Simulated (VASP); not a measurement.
NiSe2, 3 atoms in the cell. The structure is cubic, space group Fm-3m (No. 225). Conventional cell: a = 5.896 Å, b = 5.896 Å, c = 5.896 Å, α = 90.00°, β = 90.00°, γ = 90.00°. Within 3.4 Å of Ni (site symmetry m-3m) lie 8 Se at 2.55 Å. Within 3.4 Å of Se (site symmetry -43m) lie 4 Ni at 2.55 Å and 6 Se at 2.95 Å. 

* Program: VASP 6.6.1
* Task: single point
* Functional: LDA
* Potentials or basis: VASP PAW LDA potentials, release 64 (Ni, Se)
* Cutoff: 600 eV
* k mesh: 6 × 6 × 6
* Occupations: gaussian, width 0.05 eV
* Spin: collinear spin, zero start
* Starting moments: [0.0, 0.0, 0.0] μB
* Fixed moment: 0 μB
* Hubbard terms: Ni d U = 5.0 eV
* Dipole correction: no
* Further INCAR settings: ALGO = Normal; EDIFF = 1e-06; NBANDS = 22

Potentials or basis: VASP PAW LDA potentials, release 64 (Ni, Se).

Launch:

```console
$ cat potpaw_LDA.64/Ni/POTCAR potpaw_LDA.64/Se/POTCAR > POTCAR
$ mpirun -np 1 vasp_std > vasp.out
```

Hardware: 1 thread of Intel Xeon 8481C, on a shared host.

Question: How long does it take, and how much memory?

Answer: It took 53 s on 1 thread of Intel Xeon 8481C, with other jobs on the host, peak memory 0.2 GiB. Counts: scf iterations 13, k points 16.
